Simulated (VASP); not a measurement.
Input of a VASP 6.6.1 run:

The input INCAR:

```
SYSTEM = B18N17
PREC = Accurate ; ENCUT = 520
EDIFF = 1E-6 ; ISMEAR = -1
SIGMA = 0.01 ; LREAL = Auto
LASPH = .True. ; NELM = 120
ALGO = Normal ; ISIF = 2
LWAVE = .False. ; LCHARG = .True.
LELF = .True. ; LVHAR = .True.
NBANDS = 92 ; NELECT = 136.0
GGA_COMPAT = .False.
```

File KPOINTS:

```
Automatic mesh
0
Gamma
  1 1 1
  0.25 0.25 0.25
```

File POSCAR:

```
B18N17
1.0
    7.4650312800      0.0000000000      0.0000000000
   -3.7325156400      6.4649067300      0.0000000000
    0.0000000000      0.0000000000      6.4954828800
B N
18 17
Direct
    0.1270633100      0.2003135300      0.2508812100
    0.2041665400      0.1268863000      0.7509197800
    0.1247723300      0.5354419000      0.2511513600
    0.2042374900      0.4612189800      0.7518767800
    0.1294253200      0.8752756900      0.2513077100
    0.2039563900      0.7938863500      0.7491085800
    0.4523434200      0.1980193000      0.2505243500
    0.5372035700      0.1271502900      0.7531696200
    0.4585755900      0.5353486600      0.2510933400
    0.5369773600      0.4606153100      0.7534708800
    0.4592647600      0.8681184200      0.2504877900
    0.5372555000      0.7938863200      0.7510327300
    0.7920532900      0.2026972200      0.2501171400
    0.8698691100      0.1269242400      0.7502848000
    0.7922828300      0.5351923400      0.2508344500
    0.8704595500      0.4606758000      0.7511901500
    0.7919948600      0.8687923100      0.2502842200
    0.8704949300      0.7940966300      0.7486022100
    0.0936322000      0.2373847700      0.7509603200
    0.5650828300      0.4189559800      0.2519646100
    0.0935761300      0.5707627700      0.7497606100
    0.2361747900      0.4212725800      0.2515006000
    0.0939093000      0.9042650600      0.7467446700
    0.2369033800      0.7628747800      0.2513296900
    0.4267355800      0.2371226700      0.7551927500
    0.5646095200      0.0904395900      0.2499888500
    0.4269422400      0.5706086400      0.7533324900
    0.4271131900      0.9039855800      0.7510958800
    0.5697418400      0.7575914900      0.2503323100
    0.7602648900      0.2375150000      0.7526087400
    0.9061324300      0.0912040500      0.2498268800
    0.7602412000      0.5707984500      0.7511376700
    0.9024886900      0.4250331300      0.2506790400
    0.7604631300      0.9041534900      0.7488944400
    0.9084867900      0.7623950800      0.2498805900
```

Potentials or basis: VASP PAW LDA potentials, release 64 (B, N).

Command:

```sh
$ cat potpaw_LDA.64/B/POTCAR potpaw_LDA.64/N/POTCAR > POTCAR
$ mpirun -np 1 vasp_std > vasp.out
```

**Question.** Predict the largest force.

**Answer.** 0.699 eV/Å.

Forces in eV/Å, atoms in the order of the input:
```
B   -0.213  0.121 -0.007
B    0.286 -0.168  0.000
B   -0.149  0.237  0.003
B    0.506 -0.234 -0.004
B   -0.061 -0.146 -0.027
B    0.684 -0.143 -0.002
B    0.087  0.125  0.020
B    0.475 -0.508 -0.005
B    0.002  0.080  0.022
B    0.385 -0.169  0.019
B   -0.176  0.104  0.002
B    0.399 -0.236  0.008
B   -0.276 -0.001  0.000
B    0.453 -0.316  0.004
B   -0.115  0.066  0.002
B    0.366 -0.221 -0.002
B   -0.072 -0.034 -0.029
B    0.330 -0.242 -0.015
N   -0.329  0.195  0.001
N   -0.090  0.178 -0.050
N   -0.411  0.173  0.021
N    0.039 -0.292 -0.014
N   -0.453  0.251  0.076
N   -0.028 -0.293  0.000
N   -0.442  0.275 -0.072
N    0.239  0.188  0.002
N   -0.413  0.182 -0.041
N   -0.541  0.300  0.001
N    0.212 -0.118  0.009
N   -0.347  0.269 -0.022
N    0.263  0.119  0.024
N   -0.292  0.170 -0.002
N    0.243 -0.151  0.001
N   -0.356  0.254  0.030
N   -0.202 -0.015  0.049
```

Caveat: the cell carries a net charge on a neutralising background, which shifts energy and pressure.

The LDA single point behind this (35 atoms in its input) took 6 min (wall time) on one MPI rank of Intel Xeon 8481C. The host was shared with other jobs, which can slow a run.
